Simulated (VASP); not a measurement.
Input of a VASP 6.6.1 run:

The input INCAR:

```
  ALGO = Normal
  EDIFF = 1E-7
  ENCUT = 520
  GGA = PE
  ISIF = 2
  ISMEAR = 0
  LASPH = T
  LCHARG = F
  LREAL = F
  LWAVE = F
  NBANDS = 16
  NELM = 100
  PREC = Accurate
  SIGMA = 0.05
```

File KPOINTS:

```
k-points
0
Gamma
  10 10 6
```

File POSCAR:

```
RaSi2
1.0
    4.0959586326     -0.0000000001      0.0000000000
   -2.0479793162      3.5472042287      0.0000000000
    0.0000000000      0.0000000000      5.6071851213
Ra Si
1 2
Direct
    0.0000000000      0.0000000000      0.0000000000
    0.3333333333      0.6666666667      0.4357956643
    0.6666666667      0.3333333333      0.5642043357
```

Potentials or basis: VASP PAW PBE potentials, release 64 (Ra_sv, Si).

Launch:

```console
$ cat potpaw_PBE.64/Ra_sv/POTCAR potpaw_PBE.64/Si/POTCAR > POTCAR
$ mpirun -np 1 vasp_std > vasp.out
```

(1) Predict the band gap on the k mesh.

(2) Predict the pressure.

(3) Predict the largest force.

Results:

(1) zero (bands 9 and 10 overlap by 0.78 eV).

(2) 0.1 GPa.

(3) 0.006 eV/Å.

Caveat: spin-orbit coupling is left out, which moves the levels of the heavy elements.

The PBE single point behind this (3 atoms in its input) needed 82 s of wall time on one MPI rank of Intel Xeon Platinum 8488C (Sapphire Rapids). The host was shared with other jobs, which can slow a run.
